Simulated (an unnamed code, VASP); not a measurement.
# One calculation of SiC, two programs

```
Si C
1.0
     3.00001    0.00000    0.00000
    -1.50001    2.59809    0.00000
     0.00000    0.00000    5.07092
Si C
2 2
Direct
  0.33333 0.66667 0.50121
  0.66667 0.33333 0.00121
  0.33333 0.66667 0.87379
  0.66667 0.33333 0.37379
```

Change from the starting cell: epitaxial_xy strain -2.5%.

Alike in both runs: task single point; functional PBE; k mesh 12 × 12 × 6; occupations fermi-dirac, width 0.02 eV; no spin polarisation.

|  | VASP | unnamed code |
| --- | --- | --- |
| version | VASP 6.6.1 | unnamed code |
| potentials or method | VASP PAW PBE potentials, release 64 (Si, C) | plane waves, PAW |
| plane-wave cutoff (eV) | 520 | 420 |
| valence electrons in the cell | 16 | 16 |

|  | VASP | unnamed code | unnamed code less VASP |
| --- | --- | --- | --- |
| gap on the k mesh at the Fermi level (eV) | 1.95 | 1.95 | +0.005 |
| pressure (GPa) | 14.8 | 14.8 | +0.08 |
| traceless stress, the component that is largest in VASP (GPa) | -11.00 | -10.96 | +0.046 |
| rms of the force components (eV/Å) | 0.023 | 0.023 | +0.0004 |

Atom by atom the forces differ by 0.000 eV/Å (rms over components).

Cost of the runs:

|  | VASP | unnamed code |
| --- | --- | --- |
| wall time | not given | 1.2 s |
| run on | 1 core | 4 threads |
| processor | Intel Xeon Platinum 8488C (Sapphire Rapids) | Arm Neoverse V2 |
| launch command | `mpirun -np 1 vasp_std > vasp.out` | `dft run input.yaml --threads 4 --pin off --max-ram 5529MiB --backend cpu --events-out ev --progress --plain --runs-dir out` |

Each run was timed once on a host shared with other jobs, which can slow it. A run may also have computed things that aren't shown. The unnamed code was a development build. These times show the scale of the cost.
